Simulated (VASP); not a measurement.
# CdS in VASP: a series of runs

Aim: see how the results for CdS move with the level of theory and the settings. Levels: r2SCAN, HSE06. Tasks: single point.

Everything below comes from runs of VASP 6.6.1. Logs are shortened: lines on timing, memory, paths and dates and some standing lists are left out, and cuts for length are marked.

## (1) The cell of the first run

It takes space group Imm2 (No. 44, orthorhombic). The conventional cell has a = 4.089 Å, b = 4.224 Å, c = 5.878 Å, α = 90.00°, β = 90.00°, γ = 90.00°. Within 3.4 Å of Cd (site symmetry mm2) lie 4 S at 2.54 to 2.55 Å. Within 3.4 Å of S (site symmetry mm2) lie 4 Cd at 2.54 to 2.55 Å.

## (2) Single point, r2SCAN (shear xy strain -3.2%)

File POSCAR:

```
CdS
1.0
   -0.0476152804      2.9392148416      2.9392148416
    2.9392148416     -0.0476152804      2.9392148416
    2.8915995612      2.8915995612      0.0000000000
Cd S
1 1
Direct
   -0.0035838390     -0.0035838390      0.0035838390
    0.2535838390      0.2535838390      0.2464161610
```

File INCAR.step1:

```
PREC = Accurate
ENCUT = 700
ISMEAR = 0
SIGMA = 0.01
LREAL = False
LASPH = True
NELM = 120
NBANDS = 20
GGA = PE
ALGO = Normal
EDIFF = 1E-5
LWAVE = True
LCHARG = False
GGA_COMPAT = False
```

File INCAR.step2:

```
PREC = Accurate
ENCUT = 700
EDIFF = 1E-6
ISMEAR = 0
SIGMA = 0.01
LREAL = False
LASPH = True
NELM = 120
ALGO = Normal
ISIF = 2
LWAVE = False
LCHARG = False
METAGGA = R2SCAN
LMIXTAU = True
NBANDS = 20
ISTART = 1
GGA_COMPAT = False
```

File KPOINTS:

```
regular mesh
0
Gamma
  8 8 8
```

Potentials or basis: VASP PAW PBE potentials, release 64 (Cd_sv_GW, S).

Command:

```bash
cat potpaw_PBE.64/Cd_sv_GW/POTCAR potpaw_PBE.64/S/POTCAR > POTCAR
cp INCAR.step1 INCAR
mpirun -np 1 vasp_std > vasp.out
cp INCAR.step2 INCAR
mpirun -np 1 vasp_std > vasp.out
```

OUTCAR:

```text
PREC = Accurate
   ENCUT = 700
   EDIFF = 1E-6
   ISMEAR = 0
   LREAL = False
   LASPH = True
   NELM = 120
   ISIF = 2
   METAGGA = R2SCAN
   ISTART = 1

 ion  position               nearest neighbor table
   1  0.996  0.996  0.004-   2 2.54   2 2.54   2 2.55   2 2.55
   2  0.254  0.254  0.246-   1 2.54   1 2.54   1 2.55   1 2.55

  LATTYP: Found a body centered orthorhombic cell.
 ALAT       =     4.0893393164
 B/A-ratio  =     1.0329335230
 C/A-ratio  =     1.4375010799

  Lattice vectors:

 A1 = (   0.0476152804,  -2.9392148416,  -2.9392148416)
 A2 = (  -0.0476152804,   2.9392148416,  -2.9392148416)
 A3 = (   2.9392148416,  -0.0476152804,   2.9392148416)

Analysis of symmetry for initial positions (statically):
=====================================================================
 Subroutine PRICEL returns:
 Original cell was already a primitive cell.

 Routine SETGRP: Setting up the symmetry group for a
 body centered orthorhombic supercell.

 Subroutine GETGRP returns: Found  4 space group operations
 (whereof  4 operations were pure point group operations)
 out of a pool of  8 trial point group operations.

The static configuration has the point symmetry C_2v.

Analysis of symmetry for dynamics (positions and initial velocities):
=====================================================================
 Subroutine PRICEL returns:
 Original cell was already a primitive cell.

 Routine SETGRP: Setting up the symmetry group for a
 body centered orthorhombic supercell.

 Subroutine GETGRP returns: Found  4 space group operations
 (whereof  4 operations were pure point group operations)
 out of a pool of  8 trial point group operations.

The dynamic configuration has the point symmetry C_2v.

 Subroutine INISYM returns: Found  4 space group operations
 (whereof  4 operations are pure point group operations),
 and found     1 'primitive' translations

----------------------------------------------------------------------------------------

                                     Primitive cell

  volume of cell :      50.7703

  direct lattice vectors                    reciprocal lattice vectors
    -0.047615280  2.939214842  2.939214842    -0.167401553  0.167401553  0.170113458
     2.939214842 -0.047615280  2.939214842     0.167401553 -0.167401553  0.170113458
     2.891599561  2.891599561  0.000000000     0.172914676  0.172914676 -0.170113458

  length of vectors
     4.156950202  4.156950202  4.089339316     0.291522123  0.291522123  0.297888500

  position of ions in fractional coordinates (direct lattice)
     0.996416161  0.996416161  0.003583839
     0.253583839  0.253583839  0.246416161

  ion indices of the primitive-cell ions
   primitive index   ion index
                 1           1
                 2           2

----------------------------------------------------------------------------------------

 KPOINTS: regular mesh

Automatic generation of k-mesh.
 Grid dimensions read from file:
 generate k-points for:    8    8    8

 Generating k-lattice:

  Cartesian coordinates                     Fractional coordinates (reciprocal lattice)
    -0.020925194  0.020925194  0.021264182     0.125000000 -0.000000000  0.000000000
     0.020925194 -0.020925194  0.021264182    -0.000000000  0.125000000  0.000000000
     0.021614334  0.021614334 -0.021264182     0.000000000  0.000000000  0.125000000

  Length of vectors
     0.036440265  0.036440265  0.037236063

  Shift w.r.t. Gamma in fractional coordinates (k-lattice)
     0.000000000  0.000000000  0.000000000

 Subroutine IBZKPT returns following result:
 ===========================================

 Found     95 irreducible k-points:

 Following reciprocal coordinates:
            Coordinates               Weight
  0.000000  0.000000  0.000000      1.000000
  0.125000  0.000000  0.000000      4.000000
  0.250000  0.000000  0.000000      4.000000
  0.375000  0.000000  0.000000      4.000000
  0.500000  0.000000  0.000000      2.000000
  0.125000  0.125000  0.000000      2.000000
[... 16 lines left out ...]
  0.125000 -0.000000  0.125000      4.000000
  0.250000 -0.000000  0.125000      8.000000
 [... further k-points ...]
   k-points           NKPTS =     95   k-points in BZ     NKDIM =     95   number of bands    NBANDS=     20
   number of dos      NEDOS =    301   number of ions     NIONS =      2
   total plane-waves  NPLWV =  46656
   dimension x,y,z NGX =    36 NGY =   36 NGZ =   36
   dimension x,y,z NGXF=    72 NGYF=   72 NGZF=   72
   ions per type =               1   1
   NGX,Y,Z   is equivalent  to a cutoff of  14.40, 14.40, 14.64 a.u.
   NGXF,Y,Z  is equivalent  to a cutoff of  28.79, 28.79, 29.27 a.u.
 SYSTEM =  unknown system
   PREC   = accura    normal or accurate (medium, high low for compatibility)
   ISTART =      1    job   : 0-new  1-cont  2-samecut
   ICHARG =      0    charge: 1-file 2-atom 10-const
   ISPIN  =      1    spin polarized calculation?
   LNONCOLLINEAR =      F non collinear calculations
   LSORBIT =      F    spin-orbit coupling
   LASPH  =      T    aspherical Exc in radial PAW
   ENCUT  =  700.0 eV  51.45 Ry    7.17 a.u.   8.97  8.97  8.82*2*pi/ulx,y,z
   NELM   =    120;   NELMIN=  2; NELMDL=  0     # of ELM steps
   EDIFF  = 0.1E-05   stopping-criterion for ELM
   LREAL  =      F    real-space projection
   EDIFFG = 0.1E-04   stopping-criterion for IOM
   NSW    =      0    number of steps for IOM
   IBRION =     -1    ionic relax: 0-MD 1-quasi-New 2-CG
   NFREE  =      0    steps in history (QN), initial steepest desc. (CG)
   ISIF   =      2    stress and relaxation
   ISYM   =      2    0-nonsym 1-usesym 2-fastsym
   POTIM  = 0.5000    time-step for ionic-motion
   TEBEG  =    0.0;   TEEND  =   0.0 temperature during run
   PSTRESS=    0.0 pullay stress
   NELECT =      26.0000    total number of electrons
   NUPDOWN=      -1.0000    fix difference up-down
   EMIN   =  10.00;   EMAX   =-10.00  energy-range for DOS
   EFERMI =   0.00;   METHOD = LEGACY
   ISMEAR =     0;   SIGMA  =   0.01  broadening in eV -4-tet -1-fermi 0-gaus
   EFERMI_NEDOS =   21; number of points for ismear=-14 and -15
   IALGO  =     38    algorithm
   IMIX   =      4    mixing-type and parameters
     AMIX     =   0.40;   BMIX     =  1.00
     AMIX_MAG =   1.60;   BMIX_MAG =  1.00
  volume/ion in A,a.u.               =      25.39       171.31
  Fermi-wavevector in a.u.,A,eV,Ry     =   1.309773  2.475112 23.340857  1.715505
  Thomas-Fermi vector in A             =   2.440349
   LORBIT       =      0    0 simple, 1 ext, 2 COOP (PROOUT), +10 PAW based schemes
   METAGGA = R2SCAN    functional components
   LHFCALC =     F    Hartree Fock is set to
   AEXX    =    0.0000 exact exchange contribution
   IVDW    =     0    specifies the selected vdW correction
   LEPSILON=     F    determine dielectric tensor
   LRPA    =     F    only Hartree local field effects (RPA)
 non-spin polarized calculation
 Gauss-broadening in eV      SIGMA  =   0.01
  energy-cutoff  :      700.00
  volume of cell :       50.77
 maximum number of plane-waves:      2157
   NGX = 17   NGY = 17   NGZ = 17

 number of electron      26.0000001 magnetization

 Free energy of the ion-electron system (eV)
  ---------------------------------------------------
  ext. energy  EPLUGINS =         0.00000000
  ---------------------------------------------------
  free energy    TOTEN  =       -29.74526568 eV

  energy without entropy =      -29.74526568  energy(sigma->0) =      -29.74526568

 E-fermi :   2.5013     XC(G=0):  -9.7387

 val. band max:        2.4144361276   @ k =   0.0000   0.0000   0.0000
 cond. band min:       3.8852468431   @ k =   0.0000   0.0000   0.0000
 fundamental gap:      1.4708107155
 Fermi energy:         2.5013382776

 k-point     1 :       0.0000    0.0000    0.0000
  band No.  band energies     occupation
      1    -101.7223      2.00000
      2     -61.8828      2.00000
      3     -61.8812      2.00000
      4     -61.8797      2.00000
      5     -10.3626      2.00000
      6      -5.5708      2.00000
[... 12 lines left out ...]
     19      14.3344      0.00000
     20      14.3543      0.00000

 k-point     2 :       0.1250    0.0000    0.0000
  band No.  band energies     occupation
      1    -101.7223      2.00000
      2     -61.8828      2.00000
      3     -61.8812      2.00000
      4     -61.8798      2.00000
      5     -10.3044      2.00000
      6      -5.5452      2.00000
[... 12 lines left out ...]
     19      13.7883      0.00000
     20      14.8022      0.00000

 k-point     3 :       0.2500    0.0000    0.0000
  band No.  band energies     occupation
      1    -101.7223      2.00000
      2     -61.8829      2.00000
      3     -61.8813      2.00000
      4     -61.8799      2.00000
      5     -10.1630      2.00000
      6      -5.4960      2.00000
[... 12 lines left out ...]
     19      13.6212      0.00000
     20      14.1022      0.00000

 k-point     4 :       0.3750    0.0000    0.0000
  band No.  band energies     occupation
      1    -101.7223      2.00000
      2     -61.8829      2.00000
      3     -61.8814      2.00000
      4     -61.8800      2.00000
      5     -10.0212      2.00000
      6      -5.4560      2.00000
[... 12 lines left out ...]
     19      14.1878      0.00000
     20      14.5388      0.00000

 k-point     5 :       0.5000    0.0000    0.0000
  band No.  band energies     occupation
      1    -101.7223      2.00000
      2     -61.8829      2.00000
      3     -61.8815      2.00000
      4     -61.8801      2.00000
      5      -9.9627      2.00000
      6      -5.4428      2.00000
[... 12 lines left out ...]
     19      15.1402      0.00000
     20      15.5973      0.00000

 k-point     6 :       0.1250    0.1250    0.0000
  band No.  band energies     occupation
      1    -101.7223      2.00000
      2     -61.8829      2.00000
      3     -61.8813      2.00000
      4     -61.8798      2.00000
      5     -10.2834      2.00000
      6      -5.5258      2.00000
[... 12 lines left out ...]
     19      14.4462      0.00000
     20      15.4525      0.00000

 k-point     7 :       0.2500    0.1250    0.0000
  band No.  band energies     occupation
      1    -101.7223      2.00000
      2     -61.8829      2.00000
      3     -61.8814      2.00000
      4     -61.8799      2.00000
      5     -10.1689      2.00000
      6      -5.4916      2.00000
[... 12 lines left out ...]
     19      14.3698      0.00000
     20      15.4365      0.00000
[... 277 lines left out ...]
 k-point    20 :      -0.3750    0.3750    0.0000
  band No.  band energies     occupation
      1    -101.7223      2.00000
      2     -61.8830      2.00000
      3     -61.8816      2.00000
      4     -61.8801      2.00000
      5      -9.8450      2.00000
      6      -5.3536      2.00000
[... 12 lines left out ...]
     19      14.9868      0.00000
     20      17.1184      0.00000

 k-point    21 :       0.5000    0.5000    0.0000
  band No.  band energies     occupation
      1    -101.7223      2.00000
      2     -61.8830      2.00000
      3     -61.8817      2.00000
      4     -61.8800      2.00000
      5      -9.8296      2.00000
      6      -5.3332      2.00000
[... 12 lines left out ...]
     19      15.1461      0.00000
     20      16.2450      0.00000

 k-point    22 :       0.0000    0.0000    0.1250
  band No.  band energies     occupation
      1    -101.7223      2.00000
      2     -61.8829      2.00000
      3     -61.8812      2.00000
      4     -61.8798      2.00000
      5     -10.3014      2.00000
      6      -5.5476      2.00000
[... 12 lines left out ...]
     19      13.7002      0.00000
     20      14.7054      0.00000

 k-point    23 :       0.1250   -0.0000    0.1250
  band No.  band energies     occupation
      1    -101.7223      2.00000
      2     -61.8829      2.00000
      3     -61.8812      2.00000
      4     -61.8798      2.00000
      5     -10.2830      2.00000
      6      -5.5291      2.00000
[... 12 lines left out ...]
     19      14.4307      0.00000
     20      15.4287      0.00000

 k-point    24 :       0.2500   -0.0000    0.1250
  band No.  band energies     occupation
      1    -101.7223      2.00000
      2     -61.8829      2.00000
      3     -61.8813      2.00000
      4     -61.8799      2.00000
      5     -10.1705      2.00000
      6      -5.4844      2.00000
[... 12 lines left out ...]
     19      14.3073      0.00000
     20      15.5901      0.00000

 [... further k-points ...]

------------------------ aborting loop because EDIFF is reached ----------------------------------------

  FORCE on cell =-STRESS in cart. coord.  units (eV):
  Direction    XX          YY          ZZ          XY          YZ          ZX
  --------------------------------------------------------------------------------------
  -------------------------------------------------------------------------------------
  Total       -0.0413271     -0.0413271     -0.0439708      0.2667433      0.0000000      0.0000000
  in kB       -1.3041744     -1.3041744     -1.3876034      8.4177123      0.0000000      0.0000000
  external PRESSURE =      -1.3319841 kB  Pullay stress =       0.0000000 kB

 VOLUME and BASIS-vectors are now :
 -----------------------------------------------------------------------------
  energy-cutoff  :      700.00
  volume of cell :       50.77
      direct lattice vectors                 reciprocal lattice vectors
    -0.047615280  2.939214842  2.939214842    -0.167401553  0.167401553  0.170113458
     2.939214842 -0.047615280  2.939214842     0.167401553 -0.167401553  0.170113458
     2.891599561  2.891599561  0.000000000     0.172914676  0.172914676 -0.170113458

 POSITION                                       TOTAL-FORCE (eV/Angst)
 -----------------------------------------------------------------------------------
      2.89160      2.89160      5.85736         0.000000      0.000000     -0.000514
      1.44580      1.44580      1.49067         0.000000      0.000000      0.000514
 -----------------------------------------------------------------------------------
    total drift:                                0.000000      0.000000     -0.000350

  FREE ENERGIE OF THE ION-ELECTRON SYSTEM (eV)
  ---------------------------------------------------
  free  energy   TOTEN  =       -29.7452656780 eV

  energy  without entropy=      -29.7452656780  energy(sigma->0) =      -29.74526568
```

It took 6.6 min on 1 thread of Intel Xeon Platinum 8375C at 2.90GHz (Ice Lake), shared host; peak memory 0.35 GiB.

Results:

```
Free energy            : -29.7453 eV
Pressure               : -0.1 GPa
Band gap on the k mesh : 1.47 eV
```

Levels at points of the mesh, in eV from the valence-band top:
| k point | band 9 | band 10 | band 11 | band 12 | band 13 | band 14 | band 15 | band 16 | band 17 | band 18 |
| --- | --- | --- | --- | --- | --- | --- | --- | --- | --- | --- |
| (0.00, 0.00, 0.00) | -7.51 | -7.51 | -0.12 | -0.07 | 0.00 | 1.47 | 6.84 | 7.04 | 7.24 | 11.76 |
| (0.50, 0.00, 0.00) | -7.47 | -7.16 | -4.41 | -0.81 | -0.70 | 3.48 | 7.50 | 7.54 | 7.71 | 11.44 |
| (0.50, 0.50, 0.00) | -7.42 | -7.07 | -3.93 | -2.03 | -1.76 | 3.75 | 4.77 | 9.59 | 11.32 | 11.40 |
| (0.00, 0.00, 0.50) | -7.46 | -7.12 | -4.32 | -0.88 | -0.77 | 3.28 | 7.33 | 7.33 | 7.81 | 11.35 |
| (0.50, 0.00, 0.50) | -7.42 | -7.07 | -3.92 | -1.89 | -1.89 | 3.83 | 4.68 | 9.55 | 11.33 | 11.40 |

Caveat: the cell differs from its parent crystal (shear xy strain -3.2%); the structure was generated, so it needn't be the stable form of CdS; the PAW data sets were made with another functional, which shifts forces and pressure a little.

(Part 1 of 2 ends here.)
